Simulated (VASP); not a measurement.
A run of VASP 6.6.1:

INCAR

```
PREC     = Accurate       # precision mode
ENCUT    = 400            # plane-wave cutoff, eV
EDIFF    = 1E-6           # SCF threshold, eV
ISMEAR   = 0              # smearing method
SIGMA    = 0.05           # smearing width, eV
LREAL    = False          # projectors in reciprocal space
LASPH    = True           # aspherical terms in the spheres
NELM     = 120            # most SCF steps
ALGO     = Normal         # electronic algorithm
ISIF     = 2              # what is computed and relaxed
LWAVE    = False          # write WAVECAR
LCHARG   = True           # write CHGCAR
LDIPOL   = True         
IDIPOL   = 3            
DIPOL    = 0.5 0.5 0.388
GGA      = PE             # functional
IVDW     = 12             # dispersion correction
LELF     = True           # ELF
LVHAR    = True         
LVACPOTAV= True         
NBANDS   = 38             # bands
GGA_COMPAT= False        
NELMDL   = -8
```

Contents of KPOINTS:

```
Automatic mesh
0
Gamma
  9 9 1
```

File POSCAR:

```
Sb
1.0
    4.0686848921      0.0000000000      0.0000000000
   -2.0343424461      3.5235844766      0.0000000000
    0.0000000000      0.0000000000     20.8000277116
Sb
4
Direct
    0.3333333333      0.6666666667      0.2956733491
    0.6666666667      0.3333333333      0.2163458656
    0.0000000000      1.0000000000      0.5600967399
    0.3333333333      0.6666666667      0.4807692564
```

Potentials or basis: VASP PAW PBE potentials, release 64 (Sb_d_GW).

Run with:

```bash
$ cat potpaw_PBE.64/Sb_d_GW/POTCAR > POTCAR
$ mpirun -np 1 vasp_std > vasp.out
```

Hardware: 1 thread of Intel(R) Xeon(R) 6975P-C (Granite Rapids), with other jobs on the host.

How long does it take, and how much memory?

It took 2.1 min on 1 thread of Intel(R) Xeon(R) 6975P-C (Granite Rapids) (shared host), peak memory 0.35 GiB. Counts: scf iterations 23, k points 12.
